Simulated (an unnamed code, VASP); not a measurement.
## One calculation of Mg, two programs

INCAR

```
SYSTEM = Mg
ALGO     = Normal         ! electronic algorithm
EDIFF    = 1E-6           ! SCF threshold, eV
ENCUT    = 520            ! plane-wave cutoff, eV
GGA      = PE             ! functional
ISIF     = 2              ! what is computed and relaxed
ISMEAR   = -1             ! smearing method
LASPH    = .True.         ! aspherical terms in the spheres
LCHARG   = .False.        ! write CHGCAR
LREAL    = .False.        ! projectors in reciprocal space
LWAVE    = .False.        ! write WAVECAR
NBANDS   = 7              ! bands
NELM     = 60             ! most SCF steps
PREC     = Accurate       ! precision mode
SIGMA    = 0.05           ! smearing width, eV
```

File KPOINTS:

```
k-points
0
Gamma
  16 16 16
  0 0 0
```

The input POSCAR:

```
Mg
1.0
   -1.4765000000      1.4765000000      1.4322050000
    1.4765000000     -1.4765000000      1.4322050000
    1.4765000000      1.4765000000     -1.4322050000
Mg
1
Direct
    0.0000000000      0.0000000000      0.0000000000
```

Input for the unnamed code:

```yaml
crystal:
  lattice:
    - [-1.4765, 1.4765, 1.432205]
    - [1.4765, -1.4765, 1.432205]
    - [1.4765, 1.4765, -1.432205]
  atoms:
    - { symbol: Mg, position: [0.0, 0.0, 0.0] }
kpoints:
  mp_grid: { grid: [16, 16, 16] }
  band_path:
    path:
      - [0.0, 0.0, 0.0]
      - [0.0, 0.0, 0.5]
      - [-0.5, 0.5, 0.5]
      - [0.0, 0.0, 0.0]
      - [0.485225, 0.485225, -0.485225]
      - [-0.485225, 0.514775, 0.485225]
      - [-0.5, 0.5, 0.5]
      - [0.0, 0.0, 0.5]
      - [0.25, 0.25, 0.25]
    npoints: 5
scf:
  occupations: { method: fermi_dirac, width: 0.05 }
hamiltonian:
  xc: pbe
  pseudopotentials: { kind: all_electron, lapw: { basis_error: 0.00025 } }
output:
  forces: true
  stress: true
  eigenvalues: true
```

Change from the starting cell: zz strain of -3 %.

Alike in both runs: task single point; functional PBE; k mesh 16 × 16 × 16; occupations fermi-dirac, width 0.05 eV; no spin polarisation.

```csv
,VASP,unnamed code
version,VASP 6.6.1,unnamed code
potentials or method,"VASP PAW PBE potentials, release 64 (Mg), cutoff 520 eV","all-electron LAPW, scalar-relativistic"
```

The unnamed code gave:

* pressure (GPa): 69.8
* traceless stress, the component that is largest in VASP (GPa): 1.78

Question: Which values does VASP return?

Answer: Pressure (GPa): 70.9; traceless stress, the component that is largest in VASP (GPa): 1.81.

Both programs put the cell under a high pressure, so it lies far from rest at this level. The unnamed code ran all-electron here, and VASP with PAW potentials.

Noted on VASP's run: the cell as given lies far from equilibrium.

How long it took:

- unnamed code: 10 s of wall time on 1 thread of an Arm Neoverse V2, started by `dft run input.yaml --threads 1 --pin off --max-ram 3072MiB --backend cpu --events-out ev --progress --plain --runs-dir out`.

Each time is that of a single run on a shared host, so it is rough. A run may also have computed things that aren't shown. The unnamed code was a development build. These times show the scale of the cost.
